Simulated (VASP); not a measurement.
# TePtS in VASP: single point with PBE+D3(BJ)

Aim: the single point of TePtS with PBE+D3(BJ).

Program: VASP 6.6.1. These are calculated values, not measurements. Logs are shortened: lines on timing, memory, paths and dates and some standing lists are left out, and cuts for length are marked.

**1. The cell of the first run**

The cell holds a slab with vacuum, 3 atoms: a = 3.550 Å, b = 3.550 Å, c = 23.756 Å, α = 90.00°, β = 90.00°, γ = 120.00°.

**2. Single point, PBE+D3(BJ)**

Input file INCAR:

```
PREC = Accurate ; ENCUT = 400
EDIFF = 1E-6 ; ISMEAR = 0
SIGMA = 0.1 ; LREAL = F
LASPH = T ; NELM = 120
ALGO = Normal ; ISIF = 2
LWAVE = F ; LCHARG = T
LDIPOL = T ; IDIPOL = 3
DIPOL = 0.5 0.5 0.259 ; GGA = PE
IVDW = 12 ; LELF = T
LVHAR = T ; LVACPOTAV = T
NBANDS = 18 ; GGA_COMPAT = F
NELMDL = -8
```

Input file KPOINTS:

```
regular mesh
0
Gamma
  9 9 1
```

Input file POSCAR:

```
TePtS
1.0
    3.5498593770      0.0000000000      0.0000000000
   -1.7749296885      3.0742684003      0.0000000000
    0.0000000000      0.0000000000     23.7559383778
Pt S Te
1 1 1
Direct
    0.0000000000      0.0000000000      0.2671830517
    0.3333333333      0.6666666667      0.3210973639
    0.3333333333      0.6666666667      0.1894263206
```

Potentials or basis: VASP PAW PBE potentials, release 64 (Pt, S, Te).

On the command line:

```
$ cat potpaw_PBE.64/Pt/POTCAR potpaw_PBE.64/S/POTCAR potpaw_PBE.64/Te/POTCAR > POTCAR
$ mpirun -np 1 vasp_std > vasp.out
```

OUTCAR:

```text
PREC = Accurate
   ENCUT = 400
   EDIFF = 1E-6
   ISMEAR = 0
   LREAL = F
   LASPH = T
   NELM = 120
   ISIF = 2
   GGA = PE
   IVDW = 12
   NELMDL = -8
 IVDW          = 12

 ion  position               nearest neighbor table
   1  0.000  0.000  0.267-   2 2.42   2 2.42   2 2.42   3 2.76   3 2.76   3 2.76
   2  0.333  0.667  0.321-   1 2.42   1 2.42   1 2.42   3 3.13
   3  0.333  0.667  0.189-   1 2.76   1 2.76   1 2.76   2 3.13

  LATTYP: Found a hexagonal cell.
 ALAT       =     3.5498593770
 C/A-ratio  =     6.6920787149

  Lattice vectors:

 A1 = (   3.5498593770,   0.0000000000,   0.0000000000)
 A2 = (  -1.7749296885,   3.0742684003,   0.0000000000)
 A3 = (   0.0000000000,   0.0000000000,  23.7559383778)

Analysis of symmetry for initial positions (statically):
=====================================================================
 Subroutine PRICEL returns:
 Original cell was already a primitive cell.

 Routine SETGRP: Setting up the symmetry group for a
 hexagonal supercell.

 Subroutine GETGRP returns: Found  6 space group operations
 (whereof  6 operations were pure point group operations)
 out of a pool of 24 trial point group operations.

The static configuration has the point symmetry C_3v.

Analysis of symmetry for dynamics (positions and initial velocities):
=====================================================================
 Subroutine PRICEL returns:
 Original cell was already a primitive cell.

 Routine SETGRP: Setting up the symmetry group for a
 hexagonal supercell.

 Subroutine GETGRP returns: Found  6 space group operations
 (whereof  6 operations were pure point group operations)
 out of a pool of 24 trial point group operations.

The dynamic configuration has the point symmetry C_3v.

 Subroutine INISYM returns: Found  6 space group operations
 (whereof  6 operations are pure point group operations),
 and found     1 'primitive' translations

----------------------------------------------------------------------------------------

                                     Primitive cell

  volume of cell :     259.2538

  direct lattice vectors                    reciprocal lattice vectors
     3.549859377  0.000000000  0.000000000     0.281701300  0.162640321  0.000000000
    -1.774929689  3.074268400  0.000000000     0.000000000  0.325280642  0.000000000
     0.000000000  0.000000000 23.755938378     0.000000000  0.000000000  0.042094738

  length of vectors
     3.549859377  3.549859377 23.755938378     0.325280642  0.325280642  0.042094738

  position of ions in fractional coordinates (direct lattice)
     0.000000000  0.000000000  0.267183052
     0.333333333  0.666666667  0.321097364
     0.333333333  0.666666667  0.189426321

  ion indices of the primitive-cell ions
   primitive index   ion index
                 1           1
                 2           2
                 3           3

----------------------------------------------------------------------------------------

 KPOINTS: regular mesh

Automatic generation of k-mesh.
 Grid dimensions read from file:
 generate k-points for:    9    9    1

 Generating k-lattice:

  Cartesian coordinates                     Fractional coordinates (reciprocal lattice)
     0.031300144  0.018071147  0.000000000     0.111111111  0.000000000  0.000000000
     0.000000000  0.036142294  0.000000000     0.000000000  0.111111111  0.000000000
     0.000000000  0.000000000  0.042094738     0.000000000  0.000000000  1.000000000

  Length of vectors
     0.036142294  0.036142294  0.042094738

  Shift w.r.t. Gamma in fractional coordinates (k-lattice)
     0.000000000  0.000000000  0.000000000

 Subroutine IBZKPT returns following result:
 ===========================================

 Found     12 irreducible k-points:

 Following reciprocal coordinates:
            Coordinates               Weight
  0.000000  0.000000  0.000000      1.000000
  0.111111  0.000000  0.000000      6.000000
  0.222222  0.000000  0.000000      6.000000
  0.333333  0.000000  0.000000      6.000000
  0.444444  0.000000  0.000000      6.000000
  0.111111  0.111111  0.000000      6.000000
  0.222222  0.111111  0.000000     12.000000
  0.333333  0.111111  0.000000     12.000000
  0.444444  0.111111  0.000000      6.000000
  0.222222  0.222222  0.000000      6.000000
  0.333333  0.222222  0.000000     12.000000
  0.333333  0.333333  0.000000      2.000000
   k-points           NKPTS =     12   k-points in BZ     NKDIM =     12   number of bands    NBANDS=     18
   number of dos      NEDOS =    301   number of ions     NIONS =      3
   total plane-waves  NPLWV =  92160
   dimension x,y,z NGX =    24 NGY =   24 NGZ =  160
   dimension x,y,z NGXF=    48 NGYF=   48 NGZF=  320
   ions per type =               1   1   1
   NGX,Y,Z   is equivalent  to a cutoff of  11.24, 11.24, 11.20 a.u.
   NGXF,Y,Z  is equivalent  to a cutoff of  22.48, 22.48, 22.39 a.u.
 SYSTEM =  unknown system
   PREC   = accura    normal or accurate (medium, high low for compatibility)
   ISTART =      0    job   : 0-new  1-cont  2-samecut
   ICHARG =      2    charge: 1-file 2-atom 10-const
   ISPIN  =      1    spin polarized calculation?
   LNONCOLLINEAR =      F non collinear calculations
   LSORBIT =      F    spin-orbit coupling
   LASPH  =      T    aspherical Exc in radial PAW
   ENCUT  =  400.0 eV  29.40 Ry    5.42 a.u.   5.79  5.79 38.74*2*pi/ulx,y,z
   NELM   =    120;   NELMIN=  2; NELMDL= -8     # of ELM steps
   EDIFF  = 0.1E-05   stopping-criterion for ELM
   LREAL  =      F    real-space projection
   EDIFFG = 0.1E-04   stopping-criterion for IOM
   NSW    =      0    number of steps for IOM
   IBRION =     -1    ionic relax: 0-MD 1-quasi-New 2-CG
   NFREE  =      0    steps in history (QN), initial steepest desc. (CG)
   ISIF   =      2    stress and relaxation
   ISYM   =      2    0-nonsym 1-usesym 2-fastsym
   POTIM  = 0.5000    time-step for ionic-motion
   TEBEG  =    0.0;   TEEND  =   0.0 temperature during run
   PSTRESS=    0.0 pullay stress
   NELECT =      22.0000    total number of electrons
   NUPDOWN=      -1.0000    fix difference up-down
   EMIN   =  10.00;   EMAX   =-10.00  energy-range for DOS
   EFERMI =   0.00;   METHOD = LEGACY
   ISMEAR =     0;   SIGMA  =   0.10  broadening in eV -4-tet -1-fermi 0-gaus
   EFERMI_NEDOS =   21; number of points for ismear=-14 and -15
   IALGO  =     38    algorithm
   IMIX   =      4    mixing-type and parameters
     AMIX     =   0.40;   BMIX     =  1.00
     AMIX_MAG =   1.60;   BMIX_MAG =  1.00
  volume/ion in A,a.u.               =      86.42       583.18
  Fermi-wavevector in a.u.,A,eV,Ry     =   0.719406  1.359480  7.041626  0.517545
  Thomas-Fermi vector in A             =   1.808593
   LORBIT       =      0    0 simple, 1 ext, 2 COOP (PROOUT), +10 PAW based schemes
   GGA     = PE    functional components
   LHFCALC =     F    Hartree Fock is set to
   AEXX    =    0.0000 exact exchange contribution
   IVDW    =    12    specifies the selected vdW correction
   LEPSILON=     F    determine dielectric tensor
   LRPA    =     F    only Hartree local field effects (RPA)
 non-spin polarized calculation
 Gauss-broadening in eV      SIGMA  =   0.10
  energy-cutoff  :      400.00
  volume of cell :      259.25
 maximum number of plane-waves:      4730
 NGX is ok and might be reduce to    24
   NGX = 11   NGY = 11   NGZ = 77

 dipolmoment           0.000000      0.000000     -0.016504 electrons x Angstroem

 number of electron      21.9999993 magnetization

 dipolmoment           0.000000      0.000000      0.060307 electrons x Angstroem

 Free energy of the ion-electron system (eV)
  ---------------------------------------------------
  ext. energy  EPLUGINS =         0.00000000
  ---------------------------------------------------
  free energy    TOTEN  =       -13.00068134 eV

  energy without entropy =      -12.96745428  energy(sigma->0) =      -12.98406781

 E-fermi :  -1.4489     XC(G=0):  -3.1906

 val. band max:       -1.4490948838   @ k =   0.2222   0.0000   0.0000
 cond. band min:      -1.4267828856   @ k =   0.3333   0.2222   0.0000
 fundamental gap:      0.0223119982
 Fermi energy:        -1.4488959744

 k-point     1 :       0.0000    0.0000    0.0000
  band No.  band energies     occupation
      1     -16.1212      2.00000
      2     -14.2914      2.00000
      3      -7.9857      2.00000
      4      -6.8486      2.00000
      5      -6.8486      2.00000
      6      -5.5383      2.00000
[... 10 lines left out ...]
     17       3.2714      0.00000
     18       4.1058      0.00000

 k-point     2 :       0.1111    0.0000    0.0000
  band No.  band energies     occupation
      1     -16.0018      2.00000
      2     -14.1871      2.00000
      3      -7.8513      2.00000
      4      -7.0063      2.00000
      5      -6.7855      2.00000
      6      -5.6966      2.00000
[... 10 lines left out ...]
     17       3.4788      0.00000
     18       4.3046      0.00000

 k-point     3 :       0.2222    0.0000    0.0000
  band No.  band energies     occupation
      1     -15.6879      2.00000
      2     -13.8830      2.00000
      3      -7.6217      2.00000
      4      -7.2317      2.00000
      5      -6.6931      2.00000
      6      -6.0001      2.00000
[... 10 lines left out ...]
     17       3.9121      0.00000
     18       4.5677      0.00000

 k-point     4 :       0.3333    0.0000    0.0000
  band No.  band energies     occupation
      1     -15.3131      2.00000
      2     -13.4255      2.00000
      3      -7.9254      2.00000
      4      -7.0318      2.00000
      5      -6.7262      2.00000
      6      -6.4005      2.00000
[... 123 lines left out ...]
      4      -7.2837      2.00000
      5      -6.8641      2.00000
      6      -5.9443      2.00000
[... 10 lines left out ...]
     17       5.1256      0.00000
     18       5.3254      0.00000

 k-point    11 :       0.3333    0.2222    0.0000
  band No.  band energies     occupation
      1     -14.9616      2.00000
      2     -12.8168      2.00000
      3      -7.9310      2.00000
      4      -7.6419      2.00000
      5      -6.6522      2.00000
      6      -6.0420      2.00000
[... 10 lines left out ...]
     17       5.8272      0.00000
     18       6.4023      0.00000

 k-point    12 :       0.3333    0.3333    0.0000
  band No.  band energies     occupation
      1     -14.8989      2.00000
      2     -12.6803      2.00000
      3      -7.8034      2.00000
      4      -7.7163      2.00000
      5      -6.4418      2.00000
      6      -6.4077      2.00000
[... 10 lines left out ...]
     17       6.2128      0.00000
     18       6.5454      0.00000

------------------------ aborting loop because EDIFF is reached ----------------------------------------

 Edisp (eV)   -0.99843

 E8    (eV) :    -0.4591

  FORCE on cell =-STRESS in cart. coord.  units (eV):
  Direction    XX          YY          ZZ          XY          YZ          ZX
  --------------------------------------------------------------------------------------
  -------------------------------------------------------------------------------------
  Total      -0.10141    -0.10141     0.00032     0.00000     0.00000    -0.00000
  in kB      -0.62669    -0.62669     0.00195     0.00000     0.00000    -0.00000
  external pressure =       -0.42 kB  Pullay stress =        0.00 kB

 VOLUME and BASIS-vectors are now :
 -----------------------------------------------------------------------------
  energy-cutoff  :      400.00
  volume of cell :      259.25
      direct lattice vectors                 reciprocal lattice vectors
     3.549859377  0.000000000  0.000000000     0.281701300  0.162640321  0.000000000
    -1.774929689  3.074268400  0.000000000     0.000000000  0.325280642  0.000000000
     0.000000000  0.000000000 23.755938378     0.000000000  0.000000000  0.042094738

 POSITION                                       TOTAL-FORCE (eV/Angst)
 -----------------------------------------------------------------------------------
      0.00000      0.00000      6.34718        -0.000000     -0.000000      0.001054
     -0.00000      2.04951      7.62797         0.000000     -0.000000      0.007068
     -0.00000      2.04951      4.50000        -0.000000      0.000000     -0.008122
 -----------------------------------------------------------------------------------
    total drift:                                0.000000     -0.000000     -0.000741

  FREE ENERGIE OF THE ION-ELECTRON SYSTEM (eV)
  ---------------------------------------------------
  free  energy   TOTEN  =       -13.9991154680 eV

  energy  without entropy=      -13.9658884044  energy(sigma->0) =      -13.98250194

 vacuum level on the upper side and lower side of the slab         3.619         2.619
```

Run time: 93 s. Hardware: 1 thread of Intel Xeon 8481C, shared host; peak memory 0.3 GiB.

What came out:

```yaml
Free_energy: -13.9991 eV
Largest_force: 0.008 eV/Å
Band_gap_on_the_k_mesh: zero (bands 11 and 12 overlap by 0.80 eV)
Dispersion_energy_per_atom: -0.333 eV
```

Forces on the atoms (eV/Å):
```
Pt   0.000  0.000  0.001
S    0.000  0.000  0.007
Te   0.000  0.000 -0.008
```

Levels at points of the mesh, in eV from the Fermi level:
```csv
k point,band 9,band 10,band 11,band 12,band 13,band 14
"(0.00, 0.00, 0.00)",-1.40,0.54,0.54,1.63,1.63,2.86
```

Caveat: spin-orbit coupling is left out, which moves the levels of the heavy elements.

The gap in the log of VASP goes by the Fermi energy; the results here count the filled bands.